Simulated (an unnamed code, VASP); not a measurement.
Two plane-wave programs on MoS2

File POSCAR:

```
MoS2
1.0
    1.5855000000      0.9153888518      6.1149966667
   -1.5855000000      0.9153888518      6.1149966667
    0.0000000000     -1.8307777036      6.1149966667
Mo S
1 2
Direct
    0.0000000000      0.0000000000      0.0000000000
    0.7500000000      0.7500000000      0.7500000000
    0.2500000000      0.2500000000      0.2500000000
```

INCAR.step1

```
SYSTEM = MoS2
PREC     = Accurate       ! precision mode
ENCUT    = 520            ! plane-wave cutoff, eV
ISMEAR   = 0              ! smearing method
SIGMA    = 0.05           ! smearing width, eV
LREAL    = .FALSE.        ! projectors in reciprocal space
LASPH    = .TRUE.         ! aspherical terms in the spheres
NELM     = 60             ! most SCF steps
NBANDS   = 20             ! bands
GGA      = PE             ! functional
ALGO     = Normal         ! electronic algorithm
EDIFF    = 1E-4           ! SCF threshold, eV
LWAVE    = .TRUE.         ! write WAVECAR
LCHARG   = .FALSE.        ! write CHGCAR
```

Contents of INCAR.step2:

```
SYSTEM = MoS2
PREC     = Accurate       ! precision mode
ENCUT    = 520            ! plane-wave cutoff, eV
EDIFF    = 1E-7           ! SCF threshold, eV
ISMEAR   = 0              ! smearing method
SIGMA    = 0.05           ! smearing width, eV
LREAL    = .FALSE.        ! projectors in reciprocal space
LASPH    = .TRUE.         ! aspherical terms in the spheres
NELM     = 60             ! most SCF steps
ALGO     = Normal         ! electronic algorithm
ISIF     = 2              ! what is computed and relaxed
LWAVE    = .FALSE.        ! write WAVECAR
LCHARG   = .TRUE.         ! write CHGCAR
METAGGA  = R2SCAN         ! meta-GGA
LMIXTAU  = .TRUE.       
LELF     = .TRUE.         ! ELF
LVHAR    = .TRUE.       
NBANDS   = 20             ! bands
ISTART   = 1
```

Contents of KPOINTS:

```
Automatic mesh
0
G
  12 12 12
  0 0 0
```

Input for the unnamed code:

```yaml
crystal:
  lattice:
    - [1.5855, 0.9153888518, 6.1149966667]
    - [-1.5855, 0.9153888518, 6.1149966667]
    - [0.0, -1.8307777036, 6.1149966667]
  atoms:
    - { symbol: Mo, position: [0.0, 0.0, 0.0] }
    - { symbol: S, position: [0.75, 0.75, 0.75] }
    - { symbol: S, position: [0.25, 0.25, 0.25] }
basis:
  ecutwfc: 500
  fft_grid_basis: typed
kpoints:
  mp_grid: { grid: [12, 12, 12] }
hamiltonian:
  xc: r2scan
scf:
  occupations: { method: gaussian, width: 0.05 }
output:
  forces: true
  stress: true
  eigenvalues: true
  bader: true
  write_density: true
  volumetric_format: npy
  elf: true
```

Alike in both runs: task single point; functional r2SCAN; k mesh 12 × 12 × 12; occupations gaussian, width 0.05 eV; no spin polarisation.

|  | VASP | unnamed code |
| --- | --- | --- |
| version | VASP 6.6.1 | unnamed code |
| potentials or method | VASP PAW PBE potentials, release 64 (Mo_sv, S) | scalar-relativistic, plane waves, PAW |
| plane-wave cutoff (eV) | 520 | 500 |
| valence electrons in the cell | 26 | 26 |

|  | VASP | unnamed code | unnamed code less VASP |
| --- | --- | --- | --- |
| gap on the k mesh at the Fermi level (eV) | none | none | - |
| pressure (GPa) | 7.0 | 7.0 | -0.05 |
| traceless stress, the component that is largest in VASP (GPa) | 1.10 | 1.14 | +0.032 |
| rms of the force components (eV/Å) | 0.381 | 0.379 | -0.0021 |

VASP's potentials were made for PBE, not for r2SCAN. Atom by atom the forces differ by 0.002 eV/Å (rms over components). A gap of «none» marks a metal or a gap that the smearing closes.

How long it took:

- unnamed code: 46 s of wall time on 1 thread of an Arm Neoverse V2, started by `dft run input.yaml --threads 1 --pin off --max-ram 2560MiB --backend cpu --events-out ev --progress --plain --runs-dir out`.

Each time is that of a single run on a shared host, so it is rough. A time includes anything else that the run computed. The unnamed code was a development build. These times show the scale of the cost.
